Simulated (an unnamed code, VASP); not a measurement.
Tl: VASP beside the unnamed code

File INCAR:

```
SYSTEM = Tl
PREC     = Accurate       ! precision mode
ENCUT    = 520            ! plane-wave cutoff, eV
EDIFF    = 1E-6           ! SCF threshold, eV
ISMEAR   = -1             ! smearing method
SIGMA    = 0.1            ! smearing width, eV
LREAL    = .False.        ! projectors in reciprocal space
LASPH    = .True.         ! aspherical terms in the spheres
NELM     = 80             ! most SCF steps
ALGO     = Normal         ! electronic algorithm
ISIF     = 2              ! what is computed and relaxed
LWAVE    = .False.        ! write WAVECAR
LCHARG   = .False.        ! write CHGCAR
GGA      = CA             ! functional
NBANDS   = 20             ! bands
```

Contents of KPOINTS:

```
regular mesh
0
Gamma
  3 3 2
  0 0 0
```

File POSCAR:

```
Tl
1.0
    3.4014029632      0.0000000000      0.0000000000
   -1.7007014816      2.9457013746      0.0000000000
    0.0000000000      0.0000000000      5.4430041633
Tl
2
Direct
    0.3333333333      0.6666666667      0.2500000000
    0.6666666667      0.3333333333      0.7500000000
```

Input for the unnamed code:

```yaml
crystal:
  lattice:
    - [3.4014029632, 0.0, 0.0]
    - [-1.7007014816, 2.9457013746, 0.0]
    - [0.0, 0.0, 5.4430041633]
  atoms:
    - { symbol: Tl, position: [0.3333333333, 0.6666666667, 0.25] }
    - { symbol: Tl, position: [0.6666666667, 0.3333333333, 0.75] }
hamiltonian:
  xc: lda
  pseudopotentials:
    kind: paw
    paw:
      Tl: "pseudopotentials/Tl.paw"
basis:
  ecutwfc: 420
  fft_grid_basis: typed
kpoints:
  mp_grid: { grid: [3, 3, 2], shift: [0, 0, 0] }
magnetization:
  spin_polarized: false
scf:
  occupations: { method: fermi_dirac, width: 0.1 }
  lower_state_search: "off"
output:
  stress: true
```

Alike in both runs: task single point; functional LDA; k mesh 3 × 3 × 2; occupations fermi-dirac, width 0.1 eV; no spin polarisation.

|  | VASP | unnamed code |
| --- | --- | --- |
| version | VASP 6.6.1 | unnamed code |
| potentials or method | VASP PAW LDA potentials, release 64 (Tl_d), cutoff 520 eV | plane waves (420 eV) with PAW, scalar-relativistic |
| valence electrons in the cell | 26 | 26 |

```csv
,VASP,unnamed code,unnamed code less VASP
pressure (GPa),-0.1,-0.1,-0.05
"traceless stress, the component that is largest in VASP (GPa)",-0.11,-0.16,-0.045
```

LDA's correlation is that of Perdew and Zunger in VASP and of Perdew and Wang (1992) in the unnamed code.

The k mesh is coarse, so the values compare programs but aren't converged. Spin-orbit coupling is off throughout.

How long it took:

- unnamed code: 0.39 s of wall time on 2 threads of an Arm Neoverse V1, started by `dft run input.yaml --threads 2 --pin off --max-ram 5120MiB --backend cpu --events-out ev --progress --plain --runs-dir out`.

Each run was timed once on a host shared with other jobs, which can slow it. A run may also have computed things that aren't shown. The unnamed code was a development build.
